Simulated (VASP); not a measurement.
# LuSc3F (P6mm) in VASP: single point with PBE

Aim: the single point of LuSc3F with PBE.

All numbers are computed with VASP 6.6.1; they aren't measurements. Logs are shortened: lines on timing, memory, paths and dates and some standing lists are left out, and cuts for length are marked.

### 1 The cell of the first run

It takes space group P6mm (No. 183, hexagonal). Conventional cell: a = 6.356 Å, b = 6.356 Å, c = 4.103 Å, α = 90.00°, β = 90.00°, γ = 120.00°. Within 2.7 Å of Lu (site symmetry 6mm) lie 2 F at 2.04 to 2.06 Å. Within 4.5 Å of Sc (site symmetry 2mm) lie 6 Sc at 3.18 to 4.10 Å and 4 F at 3.32 to 4.48 Å and 4 Lu at 3.37 to 4.36 Å. Within 2.7 Å of F (site symmetry 6mm) lie 2 Lu at 2.04 to 2.06 Å.

The cell was generated, and may not be a known phase.

### 2 Single point, PBE, collinear spin

Input file INCAR:

```
SYSTEM = LuSc3F
PREC     = Accurate       ! precision mode
ENCUT    = 520            ! plane-wave cutoff, eV
EDIFF    = 1E-6           ! SCF threshold, eV
ISMEAR   = 0              ! smearing method
SIGMA    = 0.1            ! smearing width, eV
LREAL    = .False.        ! projectors in reciprocal space
LASPH    = .True.         ! aspherical terms in the spheres
NELM     = 150            ! most SCF steps
ALGO     = Normal         ! electronic algorithm
ISIF     = 2              ! what is computed and relaxed
LWAVE    = .False.        ! write WAVECAR
LCHARG   = .False.        ! write CHGCAR
ISPIN    = 2              ! spin polarisation
MAGMOM   = 0 1 1 1 0      ! initial moments
LORBIT   = 11             ! projections on sites
LMAXMIX  = 4              ! l up to which the mixer works
GGA      = PE             ! functional
NBANDS   = 44             ! bands
```

Input file KPOINTS:

```
Automatic mesh
0
Gamma
  3 3 4
  0 0 0
```

Input file POSCAR:

```
LuSc3F
1.0
    6.3556018157      0.0000000000      0.0000000000
   -3.1778009078      5.5041126287      0.0000000000
    0.0000000000      0.0000000000      4.1029341152
Lu Sc F
1 3 1
Direct
    0.0000000000      0.0000000000      0.4414694768
    0.5000000000      0.0000000000      0.7141895225
    0.0000000000      0.5000000000      0.7141895225
    0.5000000000      0.5000000000      0.7141895225
    0.0000000000      0.0000000000      0.9442516156
```

Potentials or basis: VASP PAW PBE potentials, release 64 (Lu, Sc_sv, F).

Run with:

```
$ cat potpaw_PBE.64/Lu/POTCAR potpaw_PBE.64/Sc_sv/POTCAR potpaw_PBE.64/F/POTCAR > POTCAR
$ mpirun -np 1 vasp_std > vasp.out
```

OUTCAR:

```text
SYSTEM = LuSc3F
   PREC = Accurate
   ENCUT = 520
   EDIFF = 1E-6
   ISMEAR = 0
   LREAL = .False.
   LASPH = .True.
   NELM = 150
   ISIF = 2
   ISPIN = 2
   LORBIT = 11
   GGA = PE

 ion  position               nearest neighbor table
   1  0.000  0.000  0.441-   5 2.04   5 2.06   3 3.37   3 3.37   4 3.37   4 3.37   2 3.37   2 3.37

   2  0.500  0.000  0.714-   4 3.18   4 3.18   3 3.18   3 3.18   1 3.37   1 3.37
   3  0.000  0.500  0.714-   2 3.18   2 3.18   4 3.18   4 3.18   1 3.37   1 3.37
   4  0.500  0.500  0.714-   2 3.18   2 3.18   3 3.18   3 3.18   1 3.37   1 3.37
   5  0.000  0.000  0.944-   1 2.04   1 2.06

  LATTYP: Found a hexagonal cell.
 ALAT       =     6.3556018157
 C/A-ratio  =     0.6455618577

  Lattice vectors:

 A1 = (   6.3556018157,   0.0000000000,   0.0000000000)
 A2 = (  -3.1778009078,   5.5041126287,   0.0000000000)
 A3 = (   0.0000000000,   0.0000000000,   4.1029341152)

Analysis of symmetry for initial positions (statically):
=====================================================================
 Subroutine PRICEL returns:
 Original cell was already a primitive cell.

 Routine SETGRP: Setting up the symmetry group for a
 hexagonal supercell.

 Subroutine GETGRP returns: Found 12 space group operations
 (whereof 12 operations were pure point group operations)
 out of a pool of 24 trial point group operations.

The static configuration has the point symmetry C_6v.

Analysis of symmetry for dynamics (positions and initial velocities):
=====================================================================
 Subroutine PRICEL returns:
 Original cell was already a primitive cell.

 Routine SETGRP: Setting up the symmetry group for a
 hexagonal supercell.

 Subroutine GETGRP returns: Found 12 space group operations
 (whereof 12 operations were pure point group operations)
 out of a pool of 24 trial point group operations.

The dynamic configuration has the point symmetry C_6v.

Analysis of structural, dynamic, and magnetic symmetry:
=====================================================================
 Subroutine PRICEL returns:
 Original cell was already a primitive cell.

 Routine SETGRP: Setting up the symmetry group for a
 hexagonal supercell.

 Subroutine GETGRP returns: Found 12 space group operations
 (whereof 12 operations were pure point group operations)
 out of a pool of 24 trial point group operations.

The overall configuration has the point symmetry C_6v.

 Subroutine INISYM returns: Found 12 space group operations
 (whereof 12 operations are pure point group operations),
 and found     1 'primitive' translations

----------------------------------------------------------------------------------------

                                     Primitive cell

  volume of cell :     143.5286

  direct lattice vectors                    reciprocal lattice vectors
     6.355601816  0.000000000  0.000000000     0.157341512  0.090841164  0.000000000
    -3.177800908  5.504112629  0.000000000     0.000000000  0.181682329  0.000000000
     0.000000000  0.000000000  4.102934115     0.000000000  0.000000000  0.243728018

  length of vectors
     6.355601816  6.355601816  4.102934115     0.181682329  0.181682329  0.243728018

  position of ions in fractional coordinates (direct lattice)
     0.000000000  0.000000000  0.441469477
     0.500000000  0.000000000  0.714189522
     1.000000000  0.500000000  0.714189522
     0.500000000  0.500000000  0.714189522
     0.000000000  0.000000000  0.944251616

  ion indices of the primitive-cell ions
   primitive index   ion index
                 1           1
                 2           2
                 3           3
                 4           4
                 5           5

----------------------------------------------------------------------------------------

 KPOINTS: Automatic mesh

Automatic generation of k-mesh.
 Grid dimensions read from file:
 generate k-points for:    3    3    4

 Generating k-lattice:

  Cartesian coordinates                     Fractional coordinates (reciprocal lattice)
     0.052447171  0.030280388  0.000000000     0.333333333 -0.000000000  0.000000000
     0.000000000  0.060560776  0.000000000     0.000000000  0.333333333  0.000000000
     0.000000000  0.000000000  0.060932005     0.000000000  0.000000000  0.250000000

  Length of vectors
     0.060560776  0.060560776  0.060932005

  Shift w.r.t. Gamma in fractional coordinates (k-lattice)
     0.000000000  0.000000000  0.000000000

 Subroutine IBZKPT returns following result:
 ===========================================

 Found      9 irreducible k-points:

 Following reciprocal coordinates:
            Coordinates               Weight
  0.000000  0.000000  0.000000      1.000000
  0.333333  0.000000  0.000000      6.000000
  0.333333  0.333333  0.000000      2.000000
  0.000000  0.000000  0.250000      2.000000
  0.333333  0.000000  0.250000     12.000000
  0.333333  0.333333  0.250000      4.000000
  0.000000  0.000000  0.500000      1.000000
  0.333333  0.000000  0.500000      6.000000
  0.333333  0.333333  0.500000      2.000000
   k-points           NKPTS =      9   k-points in BZ     NKDIM =      9   number of bands    NBANDS=     44
   number of dos      NEDOS =    301   number of ions     NIONS =      5
   total plane-waves  NPLWV =  73728
   dimension x,y,z NGX =    48 NGY =   48 NGZ =   32
   dimension x,y,z NGXF=    96 NGYF=   96 NGZF=   64
   ions per type =               1   3   1
   NGX,Y,Z   is equivalent  to a cutoff of  12.56, 12.56, 12.97 a.u.
   NGXF,Y,Z  is equivalent  to a cutoff of  25.11, 25.11, 25.93 a.u.
 SYSTEM =  LuSc3F
   PREC   = accura    normal or accurate (medium, high low for compatibility)
   ISTART =      0    job   : 0-new  1-cont  2-samecut
   ICHARG =      2    charge: 1-file 2-atom 10-const
   ISPIN  =      2    spin polarized calculation?
   LNONCOLLINEAR =      F non collinear calculations
   LSORBIT =      F    spin-orbit coupling
   LASPH  =      T    aspherical Exc in radial PAW
   ENCUT  =  520.0 eV  38.22 Ry    6.18 a.u.  11.82 11.82  7.63*2*pi/ulx,y,z
   NELM   =    150;   NELMIN=  2; NELMDL= -5     # of ELM steps
   EDIFF  = 0.1E-05   stopping-criterion for ELM
   LREAL  =      F    real-space projection
   EDIFFG = 0.1E-04   stopping-criterion for IOM
   NSW    =      0    number of steps for IOM
   IBRION =     -1    ionic relax: 0-MD 1-quasi-New 2-CG
   NFREE  =      0    steps in history (QN), initial steepest desc. (CG)
   ISIF   =      2    stress and relaxation
   ISYM   =      2    0-nonsym 1-usesym 2-fastsym
   POTIM  = 0.5000    time-step for ionic-motion
   TEBEG  =    0.0;   TEEND  =   0.0 temperature during run
   PSTRESS=    0.0 pullay stress
   NELECT =      65.0000    total number of electrons
   NUPDOWN=      -1.0000    fix difference up-down
   EMIN   =  10.00;   EMAX   =-10.00  energy-range for DOS
   EFERMI =   0.00;   METHOD = LEGACY
   ISMEAR =     0;   SIGMA  =   0.10  broadening in eV -4-tet -1-fermi 0-gaus
   EFERMI_NEDOS =   21; number of points for ismear=-14 and -15
   IALGO  =     38    algorithm
   IMIX   =      4    mixing-type and parameters
     AMIX     =   0.40;   BMIX     =  1.00
     AMIX_MAG =   1.60;   BMIX_MAG =  1.00
  volume/ion in A,a.u.               =      28.71       193.72
  Fermi-wavevector in a.u.,A,eV,Ry     =   1.257187  2.375738 21.504258  1.580518
  Thomas-Fermi vector in A             =   2.390858
   LORBIT       =     11    0 simple, 1 ext, 2 COOP (PROOUT), +10 PAW based schemes
   GGA     = PE    functional components
   LHFCALC =     F    Hartree Fock is set to
   AEXX    =    0.0000 exact exchange contribution
   IVDW    =     0    specifies the selected vdW correction
   LEPSILON=     F    determine dielectric tensor
   LRPA    =     F    only Hartree local field effects (RPA)
 spin polarized calculation
 Gauss-broadening in eV      SIGMA  =   0.10
  energy-cutoff  :      520.00
  volume of cell :      143.53
 maximum number of plane-waves:      3916
 NGX is ok and might be reduce to    48

 number of electron      65.0000006 magnetization       0.0108147

 Free energy of the ion-electron system (eV)
  ---------------------------------------------------
  ext. energy  EPLUGINS =         0.00000000
  ---------------------------------------------------
  free energy    TOTEN  =       -26.27893939 eV

  energy without entropy =      -26.22743517  energy(sigma->0) =      -26.25318728

 E-fermi :   2.2481     XC(G=0):  -8.9279

 val. band max:        2.2342823826   @ k =   0.3333   0.3333   0.0000
 cond. band min:       2.2787240079   @ k =   0.0000   0.0000   0.5000
 fundamental gap:      0.0444416253
 Fermi energy:         2.2480896296

 spin component 1

 k-point     1 :       0.0000    0.0000    0.0000
  band No.  band energies     occupation
      1     -54.4091      1.00000
      2     -47.7916      1.00000
      3     -47.7514      1.00000
      4     -47.7514      1.00000
      5     -26.5080      1.00000
      6     -26.5080      1.00000
[... 36 lines left out ...]
     43       4.5709      0.00000
     44       4.8566      0.00000

 k-point     2 :       0.3333    0.0000    0.0000
  band No.  band energies     occupation
      1     -54.4091      1.00000
      2     -47.7831      1.00000
      3     -47.7599      1.00000
      4     -47.7514      1.00000
      5     -26.5026      1.00000
      6     -26.4650      1.00000
[... 321 lines left out ...]
 k-point     9 :       0.3333    0.3333    0.5000
  band No.  band energies     occupation
      1     -54.4061      1.00000
      2     -47.7708      1.00000
      3     -47.7708      1.00000
      4     -47.7506      1.00000
      5     -26.7905      1.00000
      6     -26.4688      1.00000
[... 36 lines left out ...]
     43       4.6096      0.00000
     44       4.7793      0.00000
 Fermi energy:         2.2480896296

 spin component 2

 k-point     1 :       0.0000    0.0000    0.0000
  band No.  band energies     occupation
      1     -54.4091      1.00000
      2     -47.7898      1.00000
      3     -47.7496      1.00000
      4     -47.7496      1.00000
      5     -26.5062      1.00000
      6     -26.5062      1.00000
[... 36 lines left out ...]
     43       4.5930      0.00000
     44       4.8573      0.00000

 k-point     2 :       0.3333    0.0000    0.0000
  band No.  band energies     occupation
      1     -54.4091      1.00000
      2     -47.7814      1.00000
      3     -47.7581      1.00000
      4     -47.7496      1.00000
      5     -26.5008      1.00000
      6     -26.4632      1.00000
[... 321 lines left out ...]
 k-point     9 :       0.3333    0.3333    0.5000
  band No.  band energies     occupation
      1     -54.4061      1.00000
      2     -47.7690      1.00000
      3     -47.7690      1.00000
      4     -47.7489      1.00000
      5     -26.7903      1.00000
      6     -26.4671      1.00000
[... 36 lines left out ...]
     43       4.6139      0.00000
     44       4.7816      0.00000

------------------------ aborting loop because EDIFF is reached ----------------------------------------

  FORCE on cell =-STRESS in cart. coord.  units (eV):
  Direction    XX          YY          ZZ          XY          YZ          ZX
  --------------------------------------------------------------------------------------
  -------------------------------------------------------------------------------------
  Total       -0.1335812     -0.1335812      0.8489441     -0.0000000      0.0000000      0.0000000
  in kB       -1.4911365     -1.4911365      9.4765695     -0.0000000      0.0000000      0.0000000
  external PRESSURE =       2.1647655 kB  Pullay stress =       0.0000000 kB

 VOLUME and BASIS-vectors are now :
 -----------------------------------------------------------------------------
  energy-cutoff  :      520.00
  volume of cell :      143.53
      direct lattice vectors                 reciprocal lattice vectors
     6.355601816  0.000000000  0.000000000     0.157341512  0.090841164  0.000000000
    -3.177800908  5.504112629  0.000000000     0.000000000  0.181682329  0.000000000
     0.000000000  0.000000000  4.102934115     0.000000000  0.000000000  0.243728018

 POSITION                                       TOTAL-FORCE (eV/Angst)
 -----------------------------------------------------------------------------------
      0.00000      0.00000      1.81132        -0.000000      0.000000      0.031634
      3.17780      0.00000      2.93027        -0.000000      0.000000     -0.009137
     -1.58890      2.75206      2.93027        -0.000000     -0.000000     -0.009137
      1.58890      2.75206      2.93027         0.000000      0.000000     -0.009137
      0.00000      0.00000      3.87420        -0.000000     -0.000000     -0.004223
 -----------------------------------------------------------------------------------
    total drift:                                0.000000      0.000000     -0.003553

  FREE ENERGIE OF THE ION-ELECTRON SYSTEM (eV)
  ---------------------------------------------------
  free  energy   TOTEN  =       -26.2789393876 eV

  energy  without entropy=      -26.2274351716  energy(sigma->0) =      -26.25318728

 total charge

# of ion       s       p       d       f       tot
--------------------------------------------------
    1        2.341   6.070   0.828  14.083  23.323
    2        2.281   6.040   0.994   0.000   9.315
    3        2.281   6.040   0.994   0.000   9.315
    4        2.281   6.040   0.994   0.000   9.315
    5        1.751   4.384   0.000   0.000   6.135
--------------------------------------------------
tot         10.936  28.574   3.809  14.083  57.402

 magnetization (x)

# of ion       s       p       d       f       tot
--------------------------------------------------
    1       -0.000   0.000   0.000   0.000   0.000
    2        0.000   0.000   0.002   0.000   0.002
    3        0.000   0.000   0.002   0.000   0.002
    4        0.000   0.000   0.002   0.000   0.002
    5        0.000   0.000   0.000   0.000   0.000
--------------------------------------------------
tot          0.000   0.000   0.006   0.000   0.006
```

Wall time 4.4 min (1 thread of Oxide Virtual Turin-like, shared host); peak memory 0.34 GiB.

Results:

| Item | Value |
| --- | --- |
| Free energy | -26.2789 eV |
| Pressure | 0.2 GPa |
| Largest force | 0.032 eV/Å |
| Net moment | 0.01 μB per cell |
| Valence electrons inside the program's atomic spheres | Lu 23.32; Sc 9.31; F 6.13 |

Forces in eV/Å, atoms in the order of the input:
```
Lu   0.000  0.000  0.032
Sc   0.000  0.000 -0.009
Sc   0.000  0.000 -0.009
Sc   0.000  0.000 -0.009
F    0.000  0.000 -0.004
```

Caveat: the k points lie up to 0.38 Å⁻¹ apart; spin-orbit coupling is left out, which moves the levels of the heavy elements.
